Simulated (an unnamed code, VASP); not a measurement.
BaTiO3 in VASP and in the unnamed code

File INCAR:

```
SYSTEM = BaTiO3
PREC = Accurate
ENCUT = 1340
EDIFF = 1E-6
ISMEAR = 0
SIGMA = 0.02
LREAL = .FALSE.
LASPH = .TRUE.
NELM = 120
ALGO = Normal
ISIF = 2
LWAVE = .FALSE.
LCHARG = .TRUE.
GGA = PE
LELF = .TRUE.
LVHAR = .TRUE.
NBANDS = 28
GGA_COMPAT = .FALSE.
```

KPOINTS

```
regular mesh
0
G
  8 8 8
  0 0 0
```

POSCAR

```
BaTiO3
1.0
    4.1398284613      0.0000000000      0.0000000000
    0.0000000000      3.9889502321      0.0000000000
    0.0000000000      0.0000000000      3.9889502321
Ba Ti O
1 1 3
Direct
    0.5000000000      0.5000000000      0.5000000000
    0.0000000000      0.0000000000      0.0000000000
    0.5000000000      0.0000000000      0.0000000000
    0.0000000000      0.5000000000      0.0000000000
    0.0000000000      0.0000000000      0.5000000000
```

Input for the unnamed code:

```yaml
crystal:
  lattice:
    - [4.1398284613, 0.0, 0.0]
    - [0.0, 3.9889502321, 0.0]
    - [0.0, 0.0, 3.9889502321]
  atoms:
    - { symbol: Ba, position: [0.5, 0.5, 0.5] }
    - { symbol: Ti, position: [0.0, 0.0, 0.0] }
    - { symbol: O, position: [0.5, 0.0, 0.0] }
    - { symbol: O, position: [0.0, 0.5, 0.0] }
    - { symbol: O, position: [0.0, 0.0, 0.5] }
basis:
  ecutwfc: 420
kpoints:
  mp_grid: { grid: [8, 8, 8] }
  band_path: { path: [VBM, CBM], npoints: 2 }
hamiltonian:
  xc: pbe
scf:
  occupations: { method: gaussian, width: 0.02 }
output:
  forces: true
  stress: true
  eigenvalues: true
checkpoint:
  read: start.run
  write: ck
  compress: false
  write_wavefunctions: false
  write_every: 100000
```

Alike in both runs: task single point; functional PBE; k mesh 8 × 8 × 8; occupations gaussian, width 0.02 eV; no spin polarisation.

```csv
,VASP,unnamed code
version,VASP 6.6.1,unnamed code
potentials or method,"VASP PAW PBE potentials, release 64 (Ba_sv, Ti_sv, O_h)","scalar-relativistic, plane waves, PAW"
plane-wave cutoff (eV),1340,420
valence electrons in the cell,40,40
```

```tsv
	VASP	unnamed code	unnamed code less VASP
gap on the k mesh at the Fermi level (eV)	1.63	1.68	+0.051
least direct gap on the mesh (eV)	1.83	1.85	+0.025
pressure (GPa)	-0.5	-2.0	-1.44
traceless stress, the component that is largest in VASP (GPa)	-4.05	-3.93	+0.119
```

Spin-orbit coupling is off throughout.

Time and hardware:

|  | VASP | unnamed code |
| --- | --- | --- |
| wall time | not given | 6.6 s |
| run on | 1 core | 1 thread |
| processor | Intel Xeon Platinum 8488C (Sapphire Rapids) | Intel Xeon 6975P-C (Granite Rapids) |
| launch command | `mpirun -np 1 vasp_std > vasp.out` | `dft run input.yaml --threads 1 --pin off --max-ram 2560MiB --backend cpu --events-out ev --progress --plain --runs-dir out` |

Each time is that of a single run on a host shared with other jobs, which can slow it. A time includes anything else that the run computed. The unnamed code was a development build. These times show the scale of the cost.
